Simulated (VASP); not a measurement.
## CrGe4Mo: single point with PBE

CrGe4Mo:

```
Cr Ge Mo
1.0
     2.32776   -4.09281    0.00000
     2.32776    4.09281    0.00000
     0.00000    0.00000    4.65373
Cr Ge Mo
1 4 1
Direct
  0.00000 0.00000 0.00000
  0.66190 0.33810 0.00000
  0.15997 0.84003 0.50000
  0.33810 0.66190 0.00000
  0.84003 0.15997 0.50000
  0.50000 0.50000 0.50000
```

```json
{
 "Program": "VASP 6.6.1",
 "Task": "single point",
 "Functional": "PBE",
 "Potentials or basis": "VASP PAW PBE potentials, release 64 (Cr_pv, Ge_d, Mo_sv)",
 "Cutoff": "520 eV",
 "k mesh": "10 × 10 × 8",
 "Occupations": "gaussian, width 0.1 eV",
 "Spin": "no spin polarisation",
 "Dipole correction": "no",
 "Further INCAR settings": "ALGO = Normal; EDIFF = 1e-06; NBANDS = 50"
}
```

* Pressure: 0.2 GPa
* Largest force: 0.005 eV/Å
* Band gap on the k mesh: zero (bands 41 and 42 overlap by 0.42 eV)

Forces in eV/Å, atoms in the order of the input:
```
Cr   0.000  0.000  0.000
Ge   0.000 -0.005  0.000
Ge   0.000  0.001  0.000
Ge   0.000  0.005  0.000
Ge   0.000 -0.001  0.000
Mo   0.000  0.000  0.000
```

Levels at points of the mesh, in eV from the Fermi level:
```tsv
k point	band 37	band 38	band 39	band 40	band 41	band 42	band 43	band 44	band 45	band 46
(0.00, 0.00, 0.00)	-2.04	-1.86	-1.65	-1.37	0.19	1.21	1.30	2.19	2.66	2.92
(0.50, 0.00, 0.00)	-2.13	-2.05	-1.79	-1.29	-1.10	0.74	0.81	1.53	1.56	1.99
(0.50, 0.50, 0.00)	-1.42	-1.19	-0.40	-0.39	-0.28	-0.21	0.21	1.20	1.43	2.52
(0.00, 0.00, 0.50)	-2.37	-1.82	-1.75	-1.49	-1.21	1.13	1.76	1.98	2.02	2.42
(0.50, 0.00, 0.50)	-1.89	-1.56	-1.45	-0.12	-0.12	1.06	1.29	2.27	2.35	3.71
(0.50, 0.50, 0.50)	-1.61	-1.05	-1.04	-0.56	-0.38	0.21	0.58	0.68	1.40	2.16
```

Run time: 6.9 min on 1 thread of Intel(R) Xeon(R) 6975P-C (Granite Rapids) (shared host), peak memory 0.64 GiB.

Caveat: the run has no spin polarisation. Spin polarisation is off, so any magnetic state and its effect on volume and gap are missing.
